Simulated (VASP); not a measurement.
A run of VASP 6.6.1:

The input INCAR:

```
ALGO     = Normal         # electronic algorithm
EDIFF    = 1E-7           # SCF threshold, eV
EDIFFG   = -0.01          # ionic threshold
ENCUT    = 1350           # plane-wave cutoff, eV
GGA      = PE             # functional
GGA_COMPAT= False        
IBRION   = 2              # ionic algorithm
ISIF     = 3              # what is computed and relaxed
ISMEAR   = 0              # smearing method
IVDW     = 13             # dispersion correction
LASPH    = True           # aspherical terms in the spheres
LCHARG   = False          # write CHGCAR
LREAL    = False          # projectors in reciprocal space
LWAVE    = False          # write WAVECAR
NELM     = 120            # most SCF steps
NELMIN   = 4            
NSW      = 80             # ionic steps
PREC     = Accurate       # precision mode
SIGMA    = 0.01           # smearing width, eV
```

File KPOINTS:

```
k-points
0
Gamma
  5 5 5
```

File POSCAR:

```
BaF2
1.0
    0.0000000000      3.1000500000      3.1000500000
    3.1000500000      0.0000000000      3.1000500000
    3.1000500000      3.1000500000      0.0000000000
Ba F
1 2
Direct
    0.0000000000      0.0000000000      0.0000000000
    0.2500000000      0.2500000000      0.2500000000
    0.7500000000      0.7500000000      0.7500000000
```

Potentials or basis: VASP PAW PBE potentials, release 64 (Ba_sv, F_h).

Launch:

```console
$ cat potpaw_PBE.64/Ba_sv/POTCAR potpaw_PBE.64/F_h/POTCAR > POTCAR
$ mpirun -np 1 vasp_std > vasp.out
```

Hardware: 1 thread of Intel(R) Xeon(R) Platinum 8375C CPU @ 2.90GHz (Ice Lake), with other jobs on the host.

Problem. Estimate the wall time of this run.

Solution. Run time: 3.4 min on 1 thread of Intel(R) Xeon(R) Platinum 8375C CPU @ 2.90GHz (Ice Lake), on a shared host, peak memory 0.44 GiB. Counts: scf iterations 33, k points 10, ion steps 3.
